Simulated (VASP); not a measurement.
# CaO (Fm-3m) in VASP: notebook, part 2 of 2

VASP 6.6.1. The steps go on from the part before.

**3. Electric field gradients, PBE**

Contents of INCAR:

```
ALGO = Normal
EDIFF = 1E-8
ENCUT = 520
GGA = PE
GGA_COMPAT = F
ISIF = 2
ISMEAR = -1
LASPH = T
LCHARG = F
LEFG = T
LREAL = F
LWAVE = F
NBANDS = 15
NELM = 120
PREC = Accurate
SIGMA = 0.02
```

Contents of KPOINTS:

```
k-points
0
Gamma
  9 9 9
```

Contents of POSCAR:

```
CaO
1.0
    0.0000000000      2.4065000000      2.4065000000
    2.4065000000      0.0000000000      2.4065000000
    2.4065000000      2.4065000000      0.0000000000
Ca O
1 1
Direct
    0.0000000000      0.0000000000      0.0000000000
    0.5000000000      0.5000000000      0.5000000000
```

Potentials or basis: VASP PAW PBE potentials, release 64 (Ca_sv, O).

The run is started by

```
$ cat potpaw_PBE.64/Ca_sv/POTCAR potpaw_PBE.64/O/POTCAR > POTCAR
$ mpirun -np 1 vasp_std > vasp.out
```

OUTCAR:

```text
EDIFF = 1E-8
   ENCUT = 520
   GGA = PE
   ISIF = 2
   ISMEAR = -1
   LASPH = T
   LREAL = F
   NELM = 120
   PREC = Accurate

 ion  position               nearest neighbor table
   1  0.000  0.000  0.000-   2 2.41   2 2.41   2 2.41   2 2.41   2 2.41   2 2.41
   2  0.500  0.500  0.500-   1 2.41   1 2.41   1 2.41   1 2.41   1 2.41   1 2.41

  LATTYP: Found a face centered cubic cell.
 ALAT       =     4.8130000000

  Lattice vectors:

 A1 = (   0.0000000000,   2.4065000000,   2.4065000000)
 A2 = (   2.4065000000,   0.0000000000,   2.4065000000)
 A3 = (   2.4065000000,   2.4065000000,   0.0000000000)

Analysis of symmetry for initial positions (statically):
=====================================================================
 Subroutine PRICEL returns:
 Original cell was already a primitive cell.

 Routine SETGRP: Setting up the symmetry group for a
 face centered cubic supercell.

 Subroutine GETGRP returns: Found 48 space group operations
 (whereof 48 operations were pure point group operations)
 out of a pool of 48 trial point group operations.

The static configuration has the point symmetry O_h .

Analysis of symmetry for dynamics (positions and initial velocities):
=====================================================================
 Subroutine PRICEL returns:
 Original cell was already a primitive cell.

 Routine SETGRP: Setting up the symmetry group for a
 face centered cubic supercell.

 Subroutine GETGRP returns: Found 48 space group operations
 (whereof 48 operations were pure point group operations)
 out of a pool of 48 trial point group operations.

The dynamic configuration has the point symmetry O_h .

[... 575 lines left out ...]
      7       1.9509      2.00000
      8       1.9509      2.00000
      9       6.0197      0.00000
     10      10.2743      0.00000
     11      11.1563      0.00000
     12      11.7614      0.00000
     13      11.7614      0.00000
     14      13.3691      0.00000
     15      16.1203      0.00000

 [... further k-points ...]

------------------------ aborting loop because EDIFF is reached ----------------------------------------

  FORCE on cell =-STRESS in cart. coord.  units (eV):
  Direction    XX          YY          ZZ          XY          YZ          ZX
  --------------------------------------------------------------------------------------
  -------------------------------------------------------------------------------------
  Total        0.3100771      0.3100771      0.3100771      0.0000000      0.0000000     -0.0000000
  in kB       17.8234859     17.8234859     17.8234859      0.0000000      0.0000000     -0.0000000
  external PRESSURE =      17.8234859 kB  Pullay stress =       0.0000000 kB

 VOLUME and BASIS-vectors are now :
 -----------------------------------------------------------------------------
  energy-cutoff  :      520.00
  volume of cell :       27.87
      direct lattice vectors                 reciprocal lattice vectors
     0.000000000  2.406500000  2.406500000    -0.207770621  0.207770621  0.207770621
     2.406500000  0.000000000  2.406500000     0.207770621 -0.207770621  0.207770621
     2.406500000  2.406500000  0.000000000     0.207770621  0.207770621 -0.207770621

 POSITION                                       TOTAL-FORCE (eV/Angst)
 -----------------------------------------------------------------------------------
      0.00000      0.00000      0.00000        -0.000000      0.000000     -0.000000
      2.40650      2.40650      2.40650         0.000000     -0.000000      0.000000
 -----------------------------------------------------------------------------------
    total drift:                                0.000000      0.000000      0.000000

  FREE ENERGIE OF THE ION-ELECTRON SYSTEM (eV)
  ---------------------------------------------------
  free  energy   TOTEN  =       -12.8027249407 eV

  energy  without entropy=      -12.8027249407  energy(sigma->0) =      -12.80272494

 Electric field gradients (V/A^2)
---------------------------------------------------------------------
 ion       V_xx      V_yy      V_zz      V_xy      V_xz      V_yz
---------------------------------------------------------------------
   1      -0.000    -0.000    -0.000     0.000     0.000     0.000
   2      -0.000    -0.000     0.000    -0.001    -0.001    -0.001
---------------------------------------------------------------------

 Electric field gradients after diagonalization (V/A^2)
 (convention: |V_zz| > |V_xx| > |V_yy|)
----------------------------------------------------------------------
 ion       V_xx      V_yy      V_zz     asymmetry (V_yy - V_xx)/ V_zz
----------------------------------------------------------------------
   1      -0.000    -0.000     0.001       0.000
   2       0.001     0.001    -0.002       0.000
----------------------------------------------------------------------

           NMR quadrupolar parameters

 Cq : quadrupolar parameter    Cq=e*Q*V_zz/h
 eta: asymmetry parameters     (V_yy - V_xx)/ V_zz
 Q  : nuclear electric quadrupole moment in mb (millibarn)
----------------------------------------------------------------------
 ion       Cq(MHz)       eta       Q (mb)
----------------------------------------------------------------------
   1       0.000       0.000       1.000
   2      -0.000       0.000       1.000
----------------------------------------------------------------------
```

Wall time 19 s (1 thread of Intel Xeon 8481C, shared host); peak memory 0.16 GiB.

What came out:

| Quantity | Value |
| --- | --- |
| Free energy | -12.8027 eV |
| Pressure | 1.8 GPa |
| Band gap on the k mesh | 3.69 eV (least direct gap 4.07 eV) |
| Largest electric field gradient by atom | under 0.05 V/Å² on every atom |

Levels at points of the mesh, in eV from the valence-band top:
| k point | band 6 | band 7 | band 8 | band 9 | band 10 | band 11 |
| --- | --- | --- | --- | --- | --- | --- |
| (0.00, 0.00, 0.00) | 0.00 | 0.00 | 0.00 | 4.68 | 6.22 | 6.22 |

Caveat: an odd mesh through Γ misses points on the zone boundary, where band edges can lie.

**4. Electric field gradients, PBE**

Contents of INCAR:

```
SYSTEM = CaO
PREC = Accurate
ENCUT = 520
EDIFF = 1E-8
ISMEAR = -1
SIGMA = 0.02
LREAL = .False.
LASPH = .True.
NELM = 120
ALGO = Normal
ISIF = 2
LWAVE = .False.
LCHARG = .False.
GGA = PE
LEFG = .True.
NBANDS = 15
GGA_COMPAT = .False.
```

Contents of KPOINTS:

```
regular mesh
0
Gamma
  9 9 9
  0 0 0
```

POSCAR is that of step 3.

Potentials or basis: VASP PAW PBE potentials, release 64 (Ca_sv, O).

The run is started by

```
$ cat potpaw_PBE.64/Ca_sv/POTCAR potpaw_PBE.64/O/POTCAR > POTCAR
$ mpirun -np 1 vasp_std > vasp.out
```

OUTCAR:

```text
SYSTEM = CaO
   PREC = Accurate
   ENCUT = 520
   EDIFF = 1E-8
   ISMEAR = -1
   LREAL = .False.
   LASPH = .True.
   NELM = 120
   ISIF = 2
   GGA = PE

 ion  position               nearest neighbor table
   1  0.000  0.000  0.000-   2 2.41   2 2.41   2 2.41   2 2.41   2 2.41   2 2.41
   2  0.500  0.500  0.500-   1 2.41   1 2.41   1 2.41   1 2.41   1 2.41   1 2.41

  LATTYP: Found a face centered cubic cell.
 ALAT       =     4.8130000000

  Lattice vectors:

 A1 = (   0.0000000000,   2.4065000000,   2.4065000000)
 A2 = (   2.4065000000,   0.0000000000,   2.4065000000)
 A3 = (   2.4065000000,   2.4065000000,   0.0000000000)

Analysis of symmetry for initial positions (statically):
=====================================================================
 Subroutine PRICEL returns:
 Original cell was already a primitive cell.

 Routine SETGRP: Setting up the symmetry group for a
 face centered cubic supercell.

 Subroutine GETGRP returns: Found 48 space group operations
 (whereof 48 operations were pure point group operations)
 out of a pool of 48 trial point group operations.

The static configuration has the point symmetry O_h .

Analysis of symmetry for dynamics (positions and initial velocities):
=====================================================================
 Subroutine PRICEL returns:
 Original cell was already a primitive cell.

 Routine SETGRP: Setting up the symmetry group for a
 face centered cubic supercell.

 Subroutine GETGRP returns: Found 48 space group operations
 (whereof 48 operations were pure point group operations)
 out of a pool of 48 trial point group operations.

[... 577 lines left out ...]
      7       1.9509      2.00000
      8       1.9509      2.00000
      9       6.0197      0.00000
     10      10.2743      0.00000
     11      11.1563      0.00000
     12      11.7614      0.00000
     13      11.7614      0.00000
     14      13.3691      0.00000
     15      16.1203      0.00000

 [... further k-points ...]

------------------------ aborting loop because EDIFF is reached ----------------------------------------

  FORCE on cell =-STRESS in cart. coord.  units (eV):
  Direction    XX          YY          ZZ          XY          YZ          ZX
  --------------------------------------------------------------------------------------
  -------------------------------------------------------------------------------------
  Total        0.3100771      0.3100771      0.3100771      0.0000000      0.0000000     -0.0000000
  in kB       17.8234859     17.8234859     17.8234859      0.0000000      0.0000000     -0.0000000
  external PRESSURE =      17.8234859 kB  Pullay stress =       0.0000000 kB

 VOLUME and BASIS-vectors are now :
 -----------------------------------------------------------------------------
  energy-cutoff  :      520.00
  volume of cell :       27.87
      direct lattice vectors                 reciprocal lattice vectors
     0.000000000  2.406500000  2.406500000    -0.207770621  0.207770621  0.207770621
     2.406500000  0.000000000  2.406500000     0.207770621 -0.207770621  0.207770621
     2.406500000  2.406500000  0.000000000     0.207770621  0.207770621 -0.207770621

 POSITION                                       TOTAL-FORCE (eV/Angst)
 -----------------------------------------------------------------------------------
      0.00000      0.00000      0.00000        -0.000000      0.000000     -0.000000
      2.40650      2.40650      2.40650         0.000000     -0.000000      0.000000
 -----------------------------------------------------------------------------------
    total drift:                                0.000000      0.000000      0.000000

  FREE ENERGIE OF THE ION-ELECTRON SYSTEM (eV)
  ---------------------------------------------------
  free  energy   TOTEN  =       -12.8027249407 eV

  energy  without entropy=      -12.8027249407  energy(sigma->0) =      -12.80272494

 Electric field gradients (V/A^2)
---------------------------------------------------------------------
 ion       V_xx      V_yy      V_zz      V_xy      V_xz      V_yz
---------------------------------------------------------------------
   1      -0.000    -0.000    -0.000     0.000     0.000     0.000
   2      -0.000    -0.000     0.000    -0.001    -0.001    -0.001
---------------------------------------------------------------------

 Electric field gradients after diagonalization (V/A^2)
 (convention: |V_zz| > |V_xx| > |V_yy|)
----------------------------------------------------------------------
 ion       V_xx      V_yy      V_zz     asymmetry (V_yy - V_xx)/ V_zz
----------------------------------------------------------------------
   1      -0.000    -0.000     0.001       0.000
   2       0.001     0.001    -0.002       0.000
----------------------------------------------------------------------

           NMR quadrupolar parameters

 Cq : quadrupolar parameter    Cq=e*Q*V_zz/h
 eta: asymmetry parameters     (V_yy - V_xx)/ V_zz
 Q  : nuclear electric quadrupole moment in mb (millibarn)
----------------------------------------------------------------------
 ion       Cq(MHz)       eta       Q (mb)
----------------------------------------------------------------------
   1       0.000       0.000       1.000
   2      -0.000       0.000       1.000
----------------------------------------------------------------------
```

OSZICAR:

```text
N       E                     dE             d eps       ncg     rms          rms(c)
DAV:   1     0.123753944333E+03    0.12375E+03   -0.83162E+03  1050   0.108E+03
DAV:   2    -0.918279729614E+01   -0.13294E+03   -0.12447E+03  1351   0.290E+02
DAV:   3    -0.143860992986E+02   -0.52033E+01   -0.51683E+01  1211   0.591E+01
DAV:   4    -0.145122343753E+02   -0.12614E+00   -0.12604E+00  1463   0.825E+00
DAV:   5    -0.145140822130E+02   -0.18478E-02   -0.18477E-02  1233   0.934E-01    0.856E+00
DAV:   6    -0.128791489000E+02    0.16349E+01   -0.51134E+00  1190   0.220E+01    0.360E+00
DAV:   7    -0.128060142281E+02    0.73135E-01   -0.41605E-01  1184   0.661E+00    0.180E+00
DAV:   8    -0.128035900355E+02    0.24242E-02   -0.76355E-02  1351   0.297E+00    0.420E-01
DAV:   9    -0.128020809649E+02    0.15091E-02   -0.47216E-03  1078   0.569E-01    0.110E-01
DAV:  10    -0.128027499598E+02   -0.66899E-03   -0.75270E-04  1289   0.247E-01    0.426E-02
DAV:  11    -0.128027251057E+02    0.24854E-04   -0.51824E-05  1233   0.849E-02    0.714E-03
DAV:  12    -0.128027248607E+02    0.24500E-06   -0.75098E-06  1232   0.243E-02    0.333E-03
DAV:  13    -0.128027249408E+02   -0.80088E-07   -0.28044E-07  1317   0.527E-03    0.434E-04
DAV:  14    -0.128027249633E+02   -0.22489E-07   -0.36507E-08  1264   0.177E-03    0.163E-04
DAV:  15    -0.128027249472E+02    0.16126E-07   -0.28707E-09   672   0.523E-04    0.215E-04
DAV:  16    -0.128027249407E+02    0.64831E-08   -0.19643E-09   546   0.429E-04
   1 F= -.12802725E+02 E0= -.12802725E+02  d E =-.170904E-13
```

Wall time 16 s (1 thread of Intel Xeon 8481C, shared host); peak memory 0.16 GiB.

What came out:

- Free energy: -12.8027 eV
- Pressure: 1.8 GPa
- Band gap on the k mesh: 3.69 eV (least direct gap 4.07 eV)
- Largest electric field gradient by atom: under 0.05 V/Å² on every atom

Caveat: an odd mesh through Γ misses points on the zone boundary, where band edges can lie.
